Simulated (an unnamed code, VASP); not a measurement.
One calculation of Na, two programs

```xyz
1
Lattice="-2.0266 2.0266 2.0266 2.0266 -2.0266 2.0266 2.0266 2.0266 -2.0266" Properties=species:S:1:pos:R:3 pbc="T T T"
Na    0.0000    0.0000    0.0000
```

Alike in both runs: task relaxation of cell and atoms; functional LDA; k mesh 20 × 20 × 20; occupations gaussian, width 0.1 eV; no spin polarisation.

|  | VASP | unnamed code |
| --- | --- | --- |
| version | VASP 6.6.1 | unnamed code |
| potentials or method | VASP PAW LDA potentials, release 64 (Na_pv), cutoff 600 eV | scalar-relativistic, plane waves, PAW |
| valence electrons in the cell | 7 | 9 |

|  | VASP | unnamed code | unnamed code less VASP |
| --- | --- | --- | --- |
| gap on the k mesh at the Fermi level, each at its own relaxed structure (eV) | none | none | - |
| relaxed volume (Å³/atom) | 33.25 | 33.29 | +0.042 |
| relaxed cell length with the largest relative difference (Å) | 3.509 | 3.510 | +0.0015 |

LDA's correlation is that of Perdew and Zunger in VASP and of Perdew and Wang (1992) in the unnamed code. A gap of «none» marks a metal or a gap that the smearing closes. VASP's potentials hold 7 valence electrons a cell and the unnamed code's 9, so a difference there can come from the potentials and not from the codes.

Cost of the runs:

- unnamed code: 2.2 s of wall time on 4 threads of an Arm Neoverse V2, started by `dft run input.yaml --threads 4 --pin off --max-ram 10240MiB --backend cpu --events-out ev --progress --plain --runs-dir out`.

Each run was timed once on a host shared with other jobs, which can slow it. The unnamed code's time covers its whole relaxation, of 2 steps. The unnamed code was a development build.
